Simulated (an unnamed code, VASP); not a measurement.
## One calculation of ZnAg, two programs

The input INCAR:

```
ALGO = Normal ; EDIFF = 1E-6
ENCUT = 520 ; GGA = CA
ISIF = 2 ; ISMEAR = -1
LASPH = T ; LCHARG = F
LREAL = F ; LWAVE = F
NBANDS = 18 ; NELM = 60
PREC = Accurate ; SIGMA = 0.03
```

File KPOINTS:

```
k-points
0
Gamma
  12 12 12
```

POSCAR

```
ZnAg
1.0
    3.1560000000      0.0000000000      0.0000000000
    0.0000000000      3.1560000000      0.0000000000
    0.0000000000      0.0000000000      3.0928800000
Zn Ag
1 1
Direct
    0.5000000000      0.5000000000      0.5000000000
    0.0000000000      0.0000000000      0.0000000000
```

Input for the unnamed code:

```yaml
crystal:
  lattice:
    - [3.156, 0.0, 0.0]
    - [0.0, 3.156, 0.0]
    - [0.0, 0.0, 3.09288]
  atoms:
    - { symbol: Zn, position: [0.5, 0.5, 0.5] }
    - { symbol: Ag, position: [0.0, 0.0, 0.0] }
kpoints:
  mp_grid: { grid: [12, 12, 12] }
  band_path:
    path:
      - [0.0, 0.0, 0.0]
      - [0.0, 0.5, 0.0]
      - [0.5, 0.5, 0.0]
      - [0.0, 0.0, 0.0]
      - [0.0, 0.0, 0.5]
      - [0.0, 0.5, 0.5]
      - [0.5, 0.5, 0.5]
      - [0.0, 0.0, 0.5]
      - [0.0, 0.5, 0.0]
    npoints: 5
scf:
  occupations: { method: fermi_dirac, width: 0.03 }
hamiltonian:
  xc: lda
  pseudopotentials: { kind: all_electron, lapw: { basis_error: 0.00025 } }
output:
  forces: true
  stress: true
  eigenvalues: true
```

Change from the starting cell: zz strain of -2 %.

Alike in both runs: task single point; functional LDA; k mesh 12 × 12 × 12; occupations fermi-dirac, width 0.03 eV; no spin polarisation.

|  | VASP | unnamed code |
| --- | --- | --- |
| version | VASP 6.6.1 | unnamed code |
| potentials or method | VASP PAW LDA potentials, release 64 (Zn, Ag), cutoff 520 eV | all-electron LAPW, scalar-relativistic |

VASP gave:

```
pressure (GPa)                                                : -5.8
traceless stress, the component that is largest in VASP (GPa) : 0.51
```

**Question.** Which values does the unnamed code return?

**Answer.** Pressure (GPa): -6.2; traceless stress, the component that is largest in VASP (GPa): 0.53.

LDA's correlation is that of Perdew and Zunger in VASP and of Perdew and Wang (1992) in the unnamed code. The unnamed code ran all-electron here, and VASP with PAW potentials.

Time and hardware:

|  | unnamed code | VASP |
| --- | --- | --- |
| wall time | 63 s | not given |
| run on | 1 thread | 1 core |
| processor | Arm Neoverse V2 | Intel Xeon Platinum 8259CL (Skylake/Cascade Lake) |
| launch command | `dft run input.yaml --threads 1 --pin off --max-ram 3072MiB --backend cpu --events-out ev --progress --plain --runs-dir out` | `mpirun -np 1 vasp_std > vasp.out` |

Each time is that of a single run on a host shared with other jobs, which can slow it. A run may also have computed things that aren't shown. The unnamed code was a development build.
